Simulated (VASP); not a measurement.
Runs of VASP 6.6.1 on Pb. The structure is that of space group Fm-3m (No. 225), or close to it. The cells are those of the table. 

```tsv
task	cell	k mesh	gap on the mesh (eV)	pressure (GPa)
single point	a = 3.453 Å, angles 60.0°, 1 atom	14 × 14 × 14	none	0.0
relaxation of cell and atoms	relaxed to 180 GPa from a = 2.764 Å, angles 60.0°, 1 atom	17 × 17 × 17	none	180.0
single point	a = 2.764 Å, angles 60.0°, 1 atom	17 × 17 × 17	none	(a)
single point	a = 2.766 Å, angles 60.0°, 1 atom	17 × 17 × 17	none	180.1
```

Alike in all rows: level LDA; potentials or basis VASP PAW LDA potentials, release 64 (Pb_d); no spin polarisation; cutoff (eV) 500; smearing fermi-dirac 0.08 eV.

Question: Estimate the missing entries.

Answer: (a) 181.4.

Caveats: spin-orbit coupling is left out, which moves the levels of the heavy elements; the cell stands under pressure (at least some runs); the cell is relaxed towards a set pressure, so the run minimises the enthalpy, not the energy (at least some runs).

A k mesh can miss the band edges, and the runs leave out spin-orbit coupling on Pb.

A gap of «none» marks levels without a gap at the run's occupations.

Wall-clock times: LDA single point (3 runs), 19 to 30 s each; LDA cell relaxation, 38 s. They ran on one MPI rank of Intel Xeon (Emerald Rapids) or Intel Xeon 8481C. Launch command: `mpirun -np 1 vasp_std > vasp.out`. This isn't a like-for-like benchmark. The hosts were shared with other jobs, which can slow a run.
